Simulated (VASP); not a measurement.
Wanted: the native input for a VASP 6.6.1 run.

```yaml
Task: single point
Functional: PBE
Potentials_or_basis: VASP PAW PBE potentials, release 64 (Sr_sv, Al, Os)
Cutoff: 520 eV
k_mesh: 14 × 14 × 6
Occupations: gaussian, width 0.1 eV
Spin: no spin polarisation
Dipole_correction: no
Further_INCAR_settings: ALGO = Fast; EDIFF = 1e-06; NBANDS = 20
```

The structure of SrAl2Os lies in POSCAR:

```
SrAl2Os
1.0
    3.1838754148      0.0000000000      0.0000000000
    0.0000000000      3.1838754148      0.0000000000
    0.0000000000      0.0000000000      7.7952138120
Sr Al Os
1 2 1
Direct
    0.5000000000      0.5000000000      0.0000000000
    0.0000000000      0.0000000000      0.6736757912
    0.0000000000      0.0000000000      0.3263242088
    0.5000000000      0.5000000000      0.5000000000
```

One way to write it, as run:

INCAR

```
ALGO = Fast ; EDIFF = 1E-6
ENCUT = 520 ; GGA = PE
ISIF = 2 ; ISMEAR = 0
LASPH = True ; LCHARG = False
LREAL = False ; LWAVE = False
NBANDS = 20 ; NELM = 60
PREC = Accurate ; SIGMA = 0.1
```

KPOINTS

```
k-points
0
Gamma
  14 14 6
```

Potentials or basis: VASP PAW PBE potentials, release 64 (Sr_sv, Al, Os).

The run is started by

```sh
$ cat potpaw_PBE.64/Sr_sv/POTCAR potpaw_PBE.64/Al/POTCAR potpaw_PBE.64/Os/POTCAR > POTCAR
$ mpirun -np 1 vasp_std > vasp.out
```

It gave:

| Item | Value |
| --- | --- |
| Pressure | 0.1 GPa |
| Largest force | 0.004 eV/Å |
| Band gap on the k mesh | zero (bands 12 and 13 overlap by 1.77 eV) |

Caveat: spin-orbit coupling is left out, which moves the levels of the heavy elements.

Wall time 3.6 min on 1 thread of Intel Xeon 8259CL, on a shared host, peak memory 0.38 GiB.
